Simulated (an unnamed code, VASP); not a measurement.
**One calculation of TiMoSe4, two programs**

File INCAR:

```
PREC = Accurate
ENCUT = 600
EDIFF = 1E-6
ISMEAR = 0
SIGMA = 0.1
LREAL = F
LASPH = T
NELM = 100
ALGO = Normal
ISIF = 3
LWAVE = F
LCHARG = F
GGA = PE
IBRION = 2
NSW = 100
EDIFFG = -0.01
```

File KPOINTS:

```
Automatic mesh
0
Gamma
  12 12 4
```

Contents of POSCAR:

```
TiMoSe4
1.0
    3.4476947249      0.0000000000      0.0000000000
   -1.7238473625      2.9857912163      0.0000000000
    0.0000000000      0.0000000000     13.7206725623
Ti Mo Se
1 1 4
Direct
    0.0000000000      0.0000000000      0.0000000000
    0.0000000000      0.0000000000      0.5000000000
    0.6666666667      0.3333333333      0.8837135155
    0.3333333333      0.6666666667      0.1162864845
    0.6666666667      0.3333333333      0.3810228294
    0.3333333333      0.6666666667      0.6189771706
```

Input for the unnamed code:

```yaml
crystal:
  lattice:
    - [3.4476947249, 0.0, 0.0]
    - [-1.7238473625, 2.9857912163, 0.0]
    - [0.0, 0.0, 13.7206725623]
  atoms:
    - { symbol: Ti, position: [0.0, 0.0, 0.0] }
    - { symbol: Mo, position: [0.0, 0.0, 0.5] }
    - { symbol: Se, position: [0.6666666667, 0.3333333333, 0.8837135155] }
    - { symbol: Se, position: [0.3333333333, 0.6666666667, 0.1162864845] }
    - { symbol: Se, position: [0.6666666667, 0.3333333333, 0.3810228294] }
    - { symbol: Se, position: [0.3333333333, 0.6666666667, 0.6189771706] }
basis:
  ecutwfc: 420
kpoints:
  mp_grid: { grid: [12, 12, 4] }
hamiltonian:
  xc: pbe
scf:
  occupations: { method: gaussian, width: 0.1 }
output:
  forces: true
  stress: true
  eigenvalues: true
  write_density: true
  write_potential: true
  elf: true
  volumetric_format: npy
relax:
  adjacent_minimum: "off"
  f_tol: 0.01
  max_steps: 80
  cell: { stress_tol: 0.05 }
```

Alike in both runs: task relaxation of cell and atoms; functional PBE; k mesh 12 × 12 × 4; occupations gaussian, width 0.1 eV; no spin polarisation.

|  | VASP | unnamed code |
| --- | --- | --- |
| version | VASP 6.6.1 | unnamed code |
| potentials or method | VASP PAW PBE potentials, release 64 (Ti_sv, Mo_sv, Se) | scalar-relativistic, plane waves, PAW |
| plane-wave cutoff (eV) | 600 | 420 |
| valence electrons in the cell | 50 | 90 |

```csv
,VASP,unnamed code,unnamed code less VASP
"gap on the k mesh at the Fermi level, each at its own relaxed structure (eV)",none,none,-
relaxed volume (Å³/atom),23.31,23.20,-0.109
relaxed length of the cell vector where the two differ most in proportion (Å),13.779,13.711,-0.0676
```

A gap of «none» marks a metal or a gap that the smearing closes. VASP's potentials hold 50 valence electrons a cell and the unnamed code's 90, so a difference there can come from the potentials and not from the codes.

Time and hardware:

|  | unnamed code | VASP |
| --- | --- | --- |
| wall time | 181 s | not given |
| run on | 1 thread | 1 core |
| processor | Intel Xeon at 2.7 GHz | Intel Xeon 8259CL |
| launch command | `dft run input.yaml --threads 1 --pin off --max-ram 2560MiB --backend cpu --events-out ev --progress --plain --runs-dir out` | `mpirun -np 1 vasp_std > vasp.out` |

Each time is that of a single run on a shared host, so it is rough. The unnamed code's time covers its whole relaxation, of 4 steps. The unnamed code was a development build.
